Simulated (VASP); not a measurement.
# Ge: single point with PBE

Crystal: Ge.

```xyz
4
Lattice="-1.9953 1.9953 6.9120 1.9953 -1.9953 6.9120 1.9953 1.9953 -6.9120" Properties=species:S:1:pos:R:3 pbc="T T T"
Ge    0.0000    0.0000    1.1520
Ge    0.0000    1.9953    4.6080
Ge    0.0000    0.0000   12.6720
Ge    0.0000    1.9953    2.3040
```

The cell was generated, and may not be a known phase.

```yaml
Program: VASP 6.6.1
Task: single point
Functional: PBE
Potentials_or_basis: VASP PAW PBE potentials, release 64 (Ge_d)
Cutoff: 520 eV
k_mesh: 6 × 6 × 6
Occupations: gaussian, width 0.1 eV
Spin: no spin polarisation
```

The pressure is 5.8 GPa and the largest force is 0.452 eV/Å. The band gap on the k mesh is zero (bands 28 and 29 overlap by 1.76 eV).

Forces on the atoms (eV/Å):
```
Ge   0.000  0.000  0.452
Ge   0.000  0.000  0.452
Ge   0.000  0.000 -0.452
Ge   0.000  0.000 -0.452
```

Stress tensor (GPa, compression positive):
```
 2.87  0.00  0.00
 0.00  2.87  0.00
 0.00  0.00 11.59
```

Levels at points of the mesh, in eV from the Fermi level:
```tsv
k point	band 24	band 25	band 26	band 27	band 28	band 29	band 30	band 31	band 32	band 33
(0.00, 0.00, 0.00)	-2.60	-2.60	-1.59	-1.03	-0.79	-0.79	0.86	2.53	3.70	4.32
(0.50, 0.00, 0.00)	-5.81	-3.33	-3.16	-2.38	0.67	1.13	1.16	1.80	2.59	5.22
(0.50, 0.50, 0.00)	-7.89	-3.79	-3.79	-1.34	-1.34	-1.09	-1.09	2.72	2.72	4.33
(0.50, 0.50, 0.50)	-5.73	-2.78	-2.78	-0.14	-0.14	0.71	0.71	2.79	2.79	4.23
```

Wall time 3 min on 1 thread of Intel(R) Xeon(R) 6975P-C (Granite Rapids), on a shared host, peak memory 0.43 GiB.

Caveat: the stress differs along the axes, from 3 to 12 GPa.
